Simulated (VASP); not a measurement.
# AgI (Iodargyrite) (P6_3mc) in VASP: a series of runs

AgI (Iodargyrite) is run at these levels: LDA; tasks: single point.

Program: VASP 6.6.1. These are calculated values, not measurements. Logs are shortened: lines on timing, memory, paths and dates and some standing lists are left out, and cuts for length are marked.

### 1 The cell of the first run

Symmetry: P6_3mc, No. 186, hexagonal system. Conventional cell: a = 4.528 Å, b = 4.528 Å, c = 7.418 Å, α = 90.00°, β = 90.00°, γ = 120.00°. I (site symmetry 3m) has 4 Ag at 2.74 to 2.79 Å within 3.6 Å. Ag (site symmetry 3m) has 4 I at 2.74 to 2.79 Å within 3.6 Å.

### 2 Single point, LDA (volume scaled by 0.96)

INCAR

```
  PREC = Accurate
  ENCUT = 500
  EDIFF = 1E-6
  ISMEAR = -1
  SIGMA = 0.05
  LREAL = F
  LASPH = T
  NELM = 120
  ALGO = Normal
  ISIF = 2
  LWAVE = F
  LCHARG = F
  GGA = CA
  NBANDS = 26
  GGA_COMPAT = F
```

KPOINTS

```
Automatic mesh
0
Gamma
  7 7 4
```

POSCAR

```
AgI
1.0
    4.5279653685      0.0000000000      0.0000000000
   -2.2639826842      3.9213330366      0.0000000000
    0.0000000000      0.0000000000      7.4183659196
I Ag
2 2
Direct
    0.3333333333      0.6666666667      0.5000000000
    0.6666666667      0.3333333333      0.0000000000
    0.3333333333      0.6666666667      0.1300000000
    0.6666666667      0.3333333333      0.6300000000
```

Potentials or basis: VASP PAW LDA potentials, release 64 (I, Ag).

The run is started by

```bash
$ cat potpaw_LDA.64/I/POTCAR potpaw_LDA.64/Ag/POTCAR > POTCAR
$ mpirun -np 1 vasp_std > vasp.out
```

OUTCAR:

```text
PREC = Accurate
   ENCUT = 500
   EDIFF = 1E-6
   ISMEAR = -1
   LREAL = F
   LASPH = T
   NELM = 120
   ISIF = 2
   GGA = CA

 ion  position               nearest neighbor table
   1  0.333  0.667  0.500-   3 2.74   4 2.79   4 2.79   4 2.79
   2  0.667  0.333  0.000-   4 2.74   3 2.79   3 2.79   3 2.79
   3  0.333  0.667  0.130-   1 2.74   2 2.79   2 2.79   2 2.79
   4  0.667  0.333  0.630-   2 2.74   1 2.79   1 2.79   1 2.79

  LATTYP: Found a hexagonal cell.
 ALAT       =     4.5279653685
 C/A-ratio  =     1.6383442266

  Lattice vectors:

 A1 = (   4.5279653685,   0.0000000000,   0.0000000000)
 A2 = (  -2.2639826842,   3.9213330366,   0.0000000000)
 A3 = (   0.0000000000,   0.0000000000,   7.4183659196)

Analysis of symmetry for initial positions (statically):
=====================================================================
 Subroutine PRICEL returns:
 Original cell was already a primitive cell.

 Routine SETGRP: Setting up the symmetry group for a
 hexagonal supercell.

 Subroutine GETGRP returns: Found 12 space group operations
 (whereof  6 operations were pure point group operations)
 out of a pool of 24 trial point group operations.

The static configuration has the point symmetry C_3v.
 The point group associated with its full space group is C_6v.

Analysis of symmetry for dynamics (positions and initial velocities):
=====================================================================
 Subroutine PRICEL returns:
 Original cell was already a primitive cell.

 Routine SETGRP: Setting up the symmetry group for a
 hexagonal supercell.

 Subroutine GETGRP returns: Found 12 space group operations
 (whereof  6 operations were pure point group operations)
 out of a pool of 24 trial point group operations.

The dynamic configuration has the point symmetry C_3v.
 The point group associated with its full space group is C_6v.

 Subroutine INISYM returns: Found 12 space group operations
 (whereof  6 operations are pure point group operations),
 and found     1 'primitive' translations

----------------------------------------------------------------------------------------

                                     Primitive cell

  volume of cell :     131.7180

  direct lattice vectors                    reciprocal lattice vectors
     4.527965369  0.000000000  0.000000000     0.220849746  0.127507660  0.000000000
    -2.263982684  3.921333037  0.000000000     0.000000000  0.255015320  0.000000000
     0.000000000  0.000000000  7.418365920     0.000000000  0.000000000  0.134800576

  length of vectors
     4.527965369  4.527965368  7.418365920     0.255015320  0.255015320  0.134800576

  position of ions in fractional coordinates (direct lattice)
     0.333333333  0.666666667  0.500000000
     0.666666667  0.333333333  0.000000000
     0.333333333  0.666666667  0.130000000
     0.666666667  0.333333333  0.630000000

  ion indices of the primitive-cell ions
   primitive index   ion index
                 1           1
                 2           2
                 3           3
                 4           4

----------------------------------------------------------------------------------------

 KPOINTS: Automatic mesh

Automatic generation of k-mesh.
 Grid dimensions read from file:
 generate k-points for:    7    7    4

 Generating k-lattice:

  Cartesian coordinates                     Fractional coordinates (reciprocal lattice)
     0.031549964  0.018215380  0.000000000     0.142857143  0.000000000  0.000000000
     0.000000000  0.036430760  0.000000000     0.000000000  0.142857143  0.000000000
     0.000000000  0.000000000  0.033700144     0.000000000  0.000000000  0.250000000

  Length of vectors
     0.036430760  0.036430760  0.033700144

  Shift w.r.t. Gamma in fractional coordinates (k-lattice)
     0.000000000  0.000000000  0.000000000

 Subroutine IBZKPT returns following result:
 ===========================================

 Found     24 irreducible k-points:

 Following reciprocal coordinates:
            Coordinates               Weight
  0.000000  0.000000  0.000000      1.000000
  0.142857  0.000000  0.000000      6.000000
  0.285714  0.000000  0.000000      6.000000
  0.428571  0.000000  0.000000      6.000000
  0.142857  0.142857  0.000000      6.000000
  0.285714  0.142857  0.000000     12.000000
[... 16 lines left out ...]
  0.428571  0.142857  0.500000      6.000000
  0.285714  0.285714  0.500000      6.000000
   k-points           NKPTS =     24   k-points in BZ     NKDIM =     24   number of bands    NBANDS=     26
   number of dos      NEDOS =    301   number of ions     NIONS =      4
   total plane-waves  NPLWV =  69984
   dimension x,y,z NGX =    36 NGY =   36 NGZ =   54
   dimension x,y,z NGXF=    72 NGYF=   72 NGZF=  108
   ions per type =               2   2
   NGX,Y,Z   is equivalent  to a cutoff of  13.22, 13.22, 12.10 a.u.
   NGXF,Y,Z  is equivalent  to a cutoff of  26.44, 26.44, 24.20 a.u.
 SYSTEM =  unknown system
   PREC   = accura    normal or accurate (medium, high low for compatibility)
   ISTART =      0    job   : 0-new  1-cont  2-samecut
   ICHARG =      2    charge: 1-file 2-atom 10-const
   ISPIN  =      1    spin polarized calculation?
   LNONCOLLINEAR =      F non collinear calculations
   LSORBIT =      F    spin-orbit coupling
   LASPH  =      T    aspherical Exc in radial PAW
   ENCUT  =  500.0 eV  36.75 Ry    6.06 a.u.   8.26  8.26 13.53*2*pi/ulx,y,z
   NELM   =    120;   NELMIN=  2; NELMDL= -5     # of ELM steps
   EDIFF  = 0.1E-05   stopping-criterion for ELM
   LREAL  =      F    real-space projection
   EDIFFG = 0.1E-04   stopping-criterion for IOM
   NSW    =      0    number of steps for IOM
   IBRION =     -1    ionic relax: 0-MD 1-quasi-New 2-CG
   NFREE  =      0    steps in history (QN), initial steepest desc. (CG)
   ISIF   =      2    stress and relaxation
   ISYM   =      2    0-nonsym 1-usesym 2-fastsym
   POTIM  = 0.5000    time-step for ionic-motion
   TEBEG  =    0.0;   TEEND  =   0.0 temperature during run
   PSTRESS=    0.0 pullay stress
   NELECT =      36.0000    total number of electrons
   NUPDOWN=      -1.0000    fix difference up-down
   EMIN   =  10.00;   EMAX   =-10.00  energy-range for DOS
   EFERMI =   0.00;   METHOD = LEGACY
   ISMEAR =    -1;   SIGMA  =   0.05  broadening in eV -4-tet -1-fermi 0-gaus
   EFERMI_NEDOS =   21; number of points for ismear=-14 and -15
   IALGO  =     38    algorithm
   IMIX   =      4    mixing-type and parameters
     AMIX     =   0.40;   BMIX     =  1.00
     AMIX_MAG =   1.60;   BMIX_MAG =  1.00
  volume/ion in A,a.u.               =      32.93       222.22
  Fermi-wavevector in a.u.,A,eV,Ry     =   1.062414  2.007672 15.357229  1.128724
  Thomas-Fermi vector in A             =   2.197864
   LORBIT       =      0    0 simple, 1 ext, 2 COOP (PROOUT), +10 PAW based schemes
   GGA     = CA    functional components
   LHFCALC =     F    Hartree Fock is set to
   AEXX    =    0.0000 exact exchange contribution
   IVDW    =     0    specifies the selected vdW correction
   LEPSILON=     F    determine dielectric tensor
   LRPA    =     F    only Hartree local field effects (RPA)
 non-spin polarized calculation
  energy-cutoff  :      500.00
  volume of cell :      131.72
 maximum number of plane-waves:      3358
 NGX is ok and might be reduce to    36
   NGX = 17   NGY = 17   NGZ = 27

 number of electron      36.0000003 magnetization

 Free energy of the ion-electron system (eV)
  ---------------------------------------------------
  ext. energy  EPLUGINS =         0.00000000
  ---------------------------------------------------
  free energy    TOTEN  =       -12.23028315 eV

  energy without entropy =      -12.23028286  energy(sigma->0) =      -12.23028300

 E-fermi :   3.9468     XC(G=0):  -9.0248

 val. band max:        3.3518538882   @ k =   0.0000   0.0000   0.0000
 cond. band min:       4.4819303982   @ k =   0.0000   0.0000   0.0000
 fundamental gap:      1.1300765100
 Fermi energy:         3.9467849649

 k-point     1 :       0.0000    0.0000    0.0000
  band No.  band energies     occupation
      1      -9.7235      2.00000
      2      -9.3900      2.00000
      3      -1.1755      2.00000
      4      -1.1471      2.00000
      5      -1.0942      2.00000
      6      -1.0942      2.00000
[... 18 lines left out ...]
     25       9.9045      0.00000
     26      10.5694      0.00000

 k-point     2 :       0.1429    0.0000    0.0000
  band No.  band energies     occupation
      1      -9.6710      2.00000
      2      -9.3643      2.00000
      3      -1.1551      2.00000
      4      -1.1379      2.00000
      5      -1.0637      2.00000
      6      -1.0510      2.00000
[... 18 lines left out ...]
     25      10.2272      0.00000
     26      10.3188      0.00000

 k-point     3 :       0.2857    0.0000    0.0000
  band No.  band energies     occupation
      1      -9.5426      2.00000
      2      -9.3121      2.00000
      3      -1.2464      2.00000
      4      -1.0933      2.00000
      5      -1.0017      2.00000
      6      -0.9188      2.00000
[... 18 lines left out ...]
     25      10.5886      0.00000
     26      10.7087      0.00000

 k-point     4 :       0.4286    0.0000    0.0000
  band No.  band energies     occupation
      1      -9.4188      2.00000
      2      -9.2858      2.00000
      3      -1.2615      2.00000
      4      -1.1322      2.00000
      5      -0.9609      2.00000
      6      -0.8398      2.00000
[... 18 lines left out ...]
     25      10.7815      0.00000
     26      12.1246      0.00000
[... 496 lines left out ...]
      1      -9.3683      2.00000
      2      -9.3683      2.00000
      3      -1.3185      2.00000
      4      -1.3185      2.00000
      5      -0.9114      2.00000
      6      -0.9114      2.00000
[... 18 lines left out ...]
     25      10.4443      0.00000
     26      10.4443      0.00000

 k-point    23 :       0.4286    0.1429    0.5000
  band No.  band energies     occupation
      1      -9.3290      2.00000
      2      -9.3290      2.00000
      3      -1.3173      2.00000
      4      -1.3173      2.00000
      5      -0.8771      2.00000
      6      -0.8771      2.00000
[... 18 lines left out ...]
     25      11.1196      0.00000
     26      11.1196      0.00000

 k-point    24 :       0.2857    0.2857    0.5000
  band No.  band energies     occupation
      1      -9.3198      2.00000
      2      -9.3198      2.00000
      3      -1.2251      2.00000
      4      -1.2251      2.00000
      5      -0.9473      2.00000
      6      -0.9473      2.00000
[... 18 lines left out ...]
     25      10.8195      0.00000
     26      10.8195      0.00000

------------------------ aborting loop because EDIFF is reached ----------------------------------------

  FORCE on cell =-STRESS in cart. coord.  units (eV):
  Direction    XX          YY          ZZ          XY          YZ          ZX
  --------------------------------------------------------------------------------------
  -------------------------------------------------------------------------------------
  Total       -1.0663144     -1.0663144     -0.5917785     -0.0000000      0.0000000      0.0000000
  in kB      -12.9703226    -12.9703226     -7.1982124     -0.0000000      0.0000000      0.0000000
  external PRESSURE =     -11.0462858 kB  Pullay stress =       0.0000000 kB

 VOLUME and BASIS-vectors are now :
 -----------------------------------------------------------------------------
  energy-cutoff  :      500.00
  volume of cell :      131.72
      direct lattice vectors                 reciprocal lattice vectors
     4.527965369  0.000000000  0.000000000     0.220849746  0.127507660  0.000000000
    -2.263982684  3.921333037  0.000000000     0.000000000  0.255015320  0.000000000
     0.000000000  0.000000000  7.418365920     0.000000000  0.000000000  0.134800576

 POSITION                                       TOTAL-FORCE (eV/Angst)
 -----------------------------------------------------------------------------------
     -0.00000      2.61422      3.70918        -0.000000      0.000000      0.090660
      2.26398      1.30711      0.00000         0.000000      0.000000      0.090660
     -0.00000      2.61422      0.96439         0.000000     -0.000000     -0.090660
      2.26398      1.30711      4.67357        -0.000000      0.000000     -0.090660
 -----------------------------------------------------------------------------------
    total drift:                               -0.000000     -0.000000      0.000657

  FREE ENERGIE OF THE ION-ELECTRON SYSTEM (eV)
  ---------------------------------------------------
  free  energy   TOTEN  =       -12.2302831507 eV

  energy  without entropy=      -12.2302828578  energy(sigma->0) =      -12.23028300
```

Run time: 31 s. Hardware: 1 thread of AMD EPYC 9R45 (Zen 5), shared host; peak memory 0.21 GiB.

Results:

```yaml
Free_energy: -12.2303 eV
Pressure: -1.1 GPa
Largest_force: 0.091 eV/Å
Band_gap_on_the_k_mesh: 1.13 eV, direct
```

Forces on the atoms (eV/Å):
```
I    0.000  0.000  0.091
I    0.000  0.000  0.091
Ag   0.000  0.000 -0.091
Ag   0.000  0.000 -0.091
```

Stress tensor (GPa, compression positive):
```
-1.30  0.00  0.00
 0.00 -1.30  0.00
 0.00  0.00 -0.72
```

Caveat: spin-orbit coupling is left out, which moves the levels of the heavy elements.

### 3 Single point, LDA (volume scaled by 0.98)

INCAR

```
PREC     = Accurate       # precision mode
ENCUT    = 500            # plane-wave cutoff, eV
EDIFF    = 1E-6           # SCF threshold, eV
ISMEAR   = -1             # smearing method
SIGMA    = 0.05           # smearing width, eV
LREAL    = False          # projectors in reciprocal space
LASPH    = True           # aspherical terms in the spheres
NELM     = 120            # most SCF steps
ALGO     = Normal         # electronic algorithm
ISIF     = 2              # what is computed and relaxed
LWAVE    = False          # write WAVECAR
LCHARG   = True           # write CHGCAR
GGA      = CA             # functional
LELF     = True           # ELF
LVHAR    = True         
NBANDS   = 26             # bands
GGA_COMPAT= False
```

KPOINTS

```
regular mesh
0
Gamma
  7 7 4
```

POSCAR

```
AgI
1.0
    4.5591937027      0.0000000000      0.0000000000
   -2.2795968513      3.9483775673      0.0000000000
    0.0000000000      0.0000000000      7.4695286806
I Ag
2 2
Direct
    0.3333333333      0.6666666667      0.5000000000
    0.6666666667      0.3333333333      0.0000000000
    0.3333333333      0.6666666667      0.1300000000
    0.6666666667      0.3333333333      0.6300000000
```

Potentials or basis: VASP PAW LDA potentials, release 64 (I, Ag).

The run is started by

```bash
$ cat potpaw_LDA.64/I/POTCAR potpaw_LDA.64/Ag/POTCAR > POTCAR
$ mpirun -np 1 vasp_std > vasp.out
```

Run time: 31 s. Hardware: 1 thread of AMD EPYC 9R45 (Zen 5), shared host; peak memory 0.21 GiB.

The run converged. Its results:

```
Free energy            : -12.2056 eV
Pressure               : -1.8 GPa
Largest force          : 0.084 eV/Å
Band gap on the k mesh : 1.13 eV, direct
```

Forces on the atoms (eV/Å):
```
I    0.000  0.000  0.084
I    0.000  0.000  0.084
Ag   0.000  0.000 -0.084
Ag   0.000  0.000 -0.084
```

Stress tensor (GPa, compression positive):
```
-1.95  0.00  0.00
 0.00 -1.95  0.00
 0.00  0.00 -1.47
```

Levels at points of the mesh, in eV from the valence-band top:
```
           k point  band 16  band 17  band 18  band 19  band 20  band 21
(0.00, 0.00, 0.00)    -0.04     0.00     0.00     1.13     2.49     5.61
(0.00, 0.00, 0.50)    -0.41    -0.41    -0.41     2.50     2.50     5.49
```

Caveat: spin-orbit coupling is left out, which moves the levels of the heavy elements.

### 4 Single point, LDA (volume scaled by 1.02)

INCAR

```
  PREC = Accurate
  ENCUT = 500
  EDIFF = 1E-6
  ISMEAR = -1
  SIGMA = 0.05
  LREAL = F
  LASPH = T
  NELM = 120
  ALGO = Normal
  ISIF = 2
  LWAVE = F
  LCHARG = F
  NBANDS = 26
  GGA_COMPAT = F
```

KPOINTS

```
Automatic mesh
0
Gamma
  7 7 4
```

POSCAR

```
AgI
1.0
    4.6203982369      0.0000000000      0.0000000000
   -2.3101991184      4.0013822488      0.0000000000
    0.0000000000      0.0000000000      7.5698027759
I Ag
2 2
Direct
    0.3333333333      0.6666666667      0.5000000000
    0.6666666667      0.3333333333      0.0000000000
    0.3333333333      0.6666666667      0.1300000000
    0.6666666667      0.3333333333      0.6300000000
```

The run is started by

```bash
$ cat potpaw_LDA.64/I/POTCAR potpaw_LDA.64/Ag/POTCAR > POTCAR
$ mpirun -np 1 vasp_std > vasp.out
```

It took 31 s on 1 thread of AMD EPYC 9R45 (Zen 5), shared host; peak memory 0.21 GiB.

It converged, with:

```yaml
Free_energy: -12.1249 eV
Pressure: -2.9 GPa
Largest_force: 0.070 eV/Å
Band_gap_on_the_k_mesh: 1.12 eV, direct
```

Forces in eV/Å, atoms in the order of the input:
```
I    0.000  0.000  0.070
I    0.000  0.000  0.070
Ag   0.000  0.000 -0.070
Ag   0.000  0.000 -0.070
```

Stress tensor (GPa, compression positive):
```
-3.01  0.00  0.00
 0.00 -3.01  0.00
 0.00  0.00 -2.71
```

Levels at points of the mesh, in eV from the valence-band top:
```csv
k point,band 16,band 17,band 18,band 19,band 20,band 21
"(0.00, 0.00, 0.00)",-0.04,0.00,0.00,1.12,2.52,5.68
"(0.00, 0.00, 0.50)",-0.38,-0.38,-0.38,2.48,2.48,5.49
```

Caveat: spin-orbit coupling is left out, which moves the levels of the heavy elements.

### 5 Single point, LDA (volume scaled by 1.04)

Edit INCAR of step 4 so:

```diff
@@ -12,2 +12,3 @@
   LCHARG = F
+  GGA = CA
   NBANDS = 26
```

KPOINTS is that of step 4.

POSCAR

```
AgI
1.0
    4.6504016635      0.0000000000      0.0000000000
   -2.3252008318      4.0273659785      0.0000000000
    0.0000000000      0.0000000000      7.6189587167
I Ag
2 2
Direct
    0.3333333333      0.6666666667      0.5000000000
    0.6666666667      0.3333333333      0.0000000000
    0.3333333333      0.6666666667      0.1300000000
    0.6666666667      0.3333333333      0.6300000000
```

The run is started by

```bash
$ cat potpaw_LDA.64/I/POTCAR potpaw_LDA.64/Ag/POTCAR > POTCAR
$ mpirun -np 1 vasp_std > vasp.out
```

It took 32 s on 1 thread of AMD EPYC 9R45 (Zen 5), shared host; peak memory 0.22 GiB.

Results (log left out):

| Property | Result |
| --- | --- |
| Free energy | -12.0714 eV |
| Pressure | -3.4 GPa |
| Largest force | 0.065 eV/Å |
| Band gap on the k mesh | 1.12 eV, direct |

Forces in eV/Å, atoms in the order of the input:
```
I    0.000  0.000  0.065
I    0.000  0.000  0.065
Ag   0.000  0.000 -0.065
Ag   0.000  0.000 -0.065
```

Stress tensor (GPa, compression positive):
```
-3.45  0.00  0.00
 0.00 -3.45  0.00
 0.00  0.00 -3.22
```

Levels at points of the mesh, in eV from the valence-band top:
| k point | band 14 | band 15 | band 16 | band 17 | band 18 | band 19 | band 20 | band 21 | band 22 | band 23 |
| --- | --- | --- | --- | --- | --- | --- | --- | --- | --- | --- |
| (0.00, 0.00, 0.00) | -0.70 | -0.70 | -0.04 | 0.00 | 0.00 | 1.12 | 2.53 | 5.71 | 5.71 | 5.84 |
| (0.00, 0.00, 0.50) | -1.66 | -0.36 | -0.36 | -0.36 | -0.36 | 2.47 | 2.47 | 5.49 | 5.49 | 6.02 |

Caveat: spin-orbit coupling is left out, which moves the levels of the heavy elements.

### 6 Summary

```tsv
cell	gap on the mesh (eV)	pressure (GPa)	largest force (eV/Å)
a = 4.528, b = 4.528, c = 7.418 Å, angles 90.0, 90.0, 120.0°, 4 atoms	1.13	-1.1	0.09
a = 4.559, b = 4.559, c = 7.470 Å, angles 90.0, 90.0, 120.0°, 4 atoms	1.13	-1.8	0.08
a = 4.620, b = 4.620, c = 7.570 Å, angles 90.0, 90.0, 120.0°, 4 atoms	1.12	-2.9	0.07
a = 4.650, b = 4.650, c = 7.619 Å, angles 90.0, 90.0, 120.0°, 4 atoms	1.12	-3.4	0.06
```

Alike in all rows: task single point; level LDA; potentials or basis VASP PAW LDA potentials, release 64 (I, Ag); no spin polarisation; k mesh 7 × 7 × 4; cutoff (eV) 500; smearing fermi-dirac 0.05 eV.

Caveats: spin-orbit coupling is left out, which moves the levels of the heavy elements.

Total energies depend on the potentials used, so only differences within one code and one set of settings carry meaning.
